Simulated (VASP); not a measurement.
# Rh (Fm-3m) in VASP: single point with PBE

Aim: the single point of Rh with PBE.

Everything below comes from runs of VASP 6.6.1. Logs are shortened: lines on timing, memory, paths and dates and some standing lists are left out, and cuts for length are marked.

## (1) The cell of the first run

It takes space group Fm-3m (No. 225, cubic). The conventional cell has a = 3.832 Å, b = 3.832 Å, c = 3.832 Å, α = 90.00°, β = 90.00°, γ = 90.00°. Within 3.6 Å of Rh (site symmetry m-3m) lie 12 Rh at 2.71 Å.

## (2) Single point, PBE

INCAR reads:

```
PREC     = Accurate       # precision mode
ENCUT    = 500            # plane-wave cutoff, eV
EDIFF    = 1E-6           # SCF threshold, eV
ISMEAR   = -1             # smearing method
SIGMA    = 0.1            # smearing width, eV
LREAL    = False          # projectors in reciprocal space
LASPH    = True           # aspherical terms in the spheres
NELM     = 120            # most SCF steps
ALGO     = Normal         # electronic algorithm
ISIF     = 2              # what is computed and relaxed
LWAVE    = False          # write WAVECAR
LCHARG   = False          # write CHGCAR
GGA      = PE             # functional
NBANDS   = 14             # bands
GGA_COMPAT= False
```

KPOINTS reads:

```
Automatic mesh
0
Gamma
  19 19 19
```

POSCAR reads:

```
Rh
1.0
    0.0000000000      1.9159737925      1.9159737925
    1.9159737925      0.0000000000      1.9159737925
    1.9159737925      1.9159737925      0.0000000000
Rh
1
Direct
    0.0000000000      0.0000000000      0.0000000000
```

Potentials or basis: VASP PAW PBE potentials, release 64 (Rh_pv).

On the command line:

```bash
$ cat potpaw_PBE.64/Rh_pv/POTCAR > POTCAR
$ mpirun -np 1 vasp_std > vasp.out
```

OUTCAR:

```text
PREC = Accurate
   ENCUT = 500
   EDIFF = 1E-6
   ISMEAR = -1
   LREAL = False
   LASPH = True
   NELM = 120
   ISIF = 2
   GGA = PE

 ion  position               nearest neighbor table
   1  0.000  0.000  0.000-

  LATTYP: Found a face centered cubic cell.
 ALAT       =     3.8319475850

  Lattice vectors:

 A1 = (   0.0000000000,   1.9159737925,   1.9159737925)
 A2 = (   1.9159737925,   0.0000000000,   1.9159737925)
 A3 = (   1.9159737925,   1.9159737925,   0.0000000000)

Analysis of symmetry for initial positions (statically):
=====================================================================
 Subroutine PRICEL returns:
 Original cell was already a primitive cell.

 Routine SETGRP: Setting up the symmetry group for a
 face centered cubic supercell.

 Subroutine GETGRP returns: Found 48 space group operations
 (whereof 48 operations were pure point group operations)
 out of a pool of 48 trial point group operations.

The static configuration has the point symmetry O_h .

Analysis of symmetry for dynamics (positions and initial velocities):
=====================================================================
 Subroutine PRICEL returns:
 Original cell was already a primitive cell.

 Routine SETGRP: Setting up the symmetry group for a
 face centered cubic supercell.

 Subroutine GETGRP returns: Found 48 space group operations
 (whereof 48 operations were pure point group operations)
 out of a pool of 48 trial point group operations.

The dynamic configuration has the point symmetry O_h .

 Subroutine INISYM returns: Found 48 space group operations
 (whereof 48 operations are pure point group operations),
 and found     1 'primitive' translations

----------------------------------------------------------------------------------------

                                     Primitive cell

  volume of cell :      14.0669

  direct lattice vectors                    reciprocal lattice vectors
     0.000000000  1.915973792  1.915973792    -0.260963904  0.260963904  0.260963904
     1.915973792  0.000000000  1.915973792     0.260963904 -0.260963904  0.260963904
     1.915973792  1.915973792  0.000000000     0.260963904  0.260963904 -0.260963904

  length of vectors
     2.709596123  2.709596123  2.709596123     0.452002740  0.452002740  0.452002740

  position of ions in fractional coordinates (direct lattice)
     0.000000000  0.000000000  0.000000000

  ion indices of the primitive-cell ions
   primitive index   ion index
                 1           1

[... 78 lines left out ...]
   ISYM   =      2    0-nonsym 1-usesym 2-fastsym
   POTIM  = 0.5000    time-step for ionic-motion
   TEBEG  =    0.0;   TEEND  =   0.0 temperature during run
   PSTRESS=    0.0 pullay stress
   NELECT =      15.0000    total number of electrons
   NUPDOWN=      -1.0000    fix difference up-down
   EMIN   =  10.00;   EMAX   =-10.00  energy-range for DOS
   EFERMI =   0.00;   METHOD = LEGACY
   ISMEAR =    -1;   SIGMA  =   0.10  broadening in eV -4-tet -1-fermi 0-gaus
   EFERMI_NEDOS =   21; number of points for ismear=-14 and -15
   IALGO  =     38    algorithm
   IMIX   =      4    mixing-type and parameters
     AMIX     =   0.40;   BMIX     =  1.00
     AMIX_MAG =   1.60;   BMIX_MAG =  1.00
  volume/ion in A,a.u.               =      14.07        94.93
  Fermi-wavevector in a.u.,A,eV,Ry     =   1.672524  3.160612 38.060073  2.797336
  Thomas-Fermi vector in A             =   2.757656
   LORBIT       =      0    0 simple, 1 ext, 2 COOP (PROOUT), +10 PAW based schemes
   GGA     = PE    functional components
   LHFCALC =     F    Hartree Fock is set to
   AEXX    =    0.0000 exact exchange contribution
   IVDW    =     0    specifies the selected vdW correction
   LEPSILON=     F    determine dielectric tensor
   LRPA    =     F    only Hartree local field effects (RPA)
 non-spin polarized calculation
  energy-cutoff  :      500.00
  volume of cell :       14.07
 maximum number of plane-waves:       368
   NGX =  9   NGY =  9   NGZ =  9

 number of electron      15.0000003 magnetization

 Free energy of the ion-electron system (eV)
  ---------------------------------------------------
  ext. energy  EPLUGINS =         0.00000000
  ---------------------------------------------------
  free energy    TOTEN  =        -7.28160145 eV

  energy without entropy =       -7.23522086  energy(sigma->0) =       -7.25841115

 E-fermi :  11.4774     XC(G=0): -13.8843

 val. band max:       11.4748891048   @ k =   0.3158   0.2105   0.0526
 cond. band min:      11.4816797815   @ k =   0.3158   0.2632   0.0000
 fundamental gap:      0.0067906766
 Fermi energy:        11.4773783666

 k-point     1 :       0.0000    0.0000    0.0000
  band No.  band energies     occupation
      1     -34.8489      2.00000
      2     -34.8489      2.00000
      3     -34.8489      2.00000
      4       3.6978      2.00000
      5       8.5203      2.00000
      6       8.5203      2.00000
      7       8.5203      2.00000
      8      10.5310      1.99984
      9      10.5310      1.99984
     10      27.4986      0.00000
     11      32.0918      0.00000
     12      32.8290      0.00000
     13      32.8290      0.00000
     14      32.8290      0.00000
[... 377 lines left out ...]
      1     -35.2570      2.00000
      2     -34.9263      2.00000
      3     -34.8985      2.00000
      4       5.7209      2.00000
      5       8.5211      2.00000
      6       8.8438      2.00000
      7       8.8781      2.00000
      8      10.6090      1.99966
      9      11.2791      1.75789
     10      25.5035      0.00000
     11      28.8198      0.00000
     12      32.0920      0.00000
     13      34.1009      0.00000
     14      36.1997      0.00000

 [... further k-points ...]

------------------------ aborting loop because EDIFF is reached ----------------------------------------

  FORCE on cell =-STRESS in cart. coord.  units (eV):
  Direction    XX          YY          ZZ          XY          YZ          ZX
  --------------------------------------------------------------------------------------
  -------------------------------------------------------------------------------------
  Total        0.0071577      0.0071577      0.0071577      0.0000000     -0.0000000     -0.0000000
  in kB        0.8152439      0.8152439      0.8152439      0.0000000     -0.0000000     -0.0000000
  external PRESSURE =       0.8152439 kB  Pullay stress =       0.0000000 kB

 VOLUME and BASIS-vectors are now :
 -----------------------------------------------------------------------------
  energy-cutoff  :      500.00
  volume of cell :       14.07
      direct lattice vectors                 reciprocal lattice vectors
     0.000000000  1.915973792  1.915973792    -0.260963904  0.260963904  0.260963904
     1.915973792  0.000000000  1.915973792     0.260963904 -0.260963904  0.260963904
     1.915973792  1.915973792  0.000000000     0.260963904  0.260963904 -0.260963904

 POSITION                                       TOTAL-FORCE (eV/Angst)
 -----------------------------------------------------------------------------------
      0.00000      0.00000      0.00000         0.000000      0.000000      0.000000
 -----------------------------------------------------------------------------------
    total drift:                                0.000000     -0.000000      0.000000

  FREE ENERGIE OF THE ION-ELECTRON SYSTEM (eV)
  ---------------------------------------------------
  free  energy   TOTEN  =        -7.2816014498 eV

  energy  without entropy=       -7.2352208564  energy(sigma->0) =       -7.25841115
```

stdout:

```text
POSCAR found type information on POSCAR Rh
 POSCAR found :  1 types and       1 ions
 scaLAPACK will be used
 LDA part: xc-table for (Slater+PW92), standard interpolation
 POSCAR, INCAR and KPOINTS ok, starting setup
 FFT: planning ... GRIDC
 FFT: planning ... GRID_SOFT
 FFT: planning ... GRID
 WAVECAR not read
 entering main loop
```

It took 47 s on 1 thread of Intel Xeon 8481C, shared host; peak memory 0.16 GiB.

What came out:

- Free energy: -7.2816 eV
- Pressure: 0.1 GPa
- Band gap on the k mesh: zero (an odd number of electrons rules out a gap without spin polarisation)
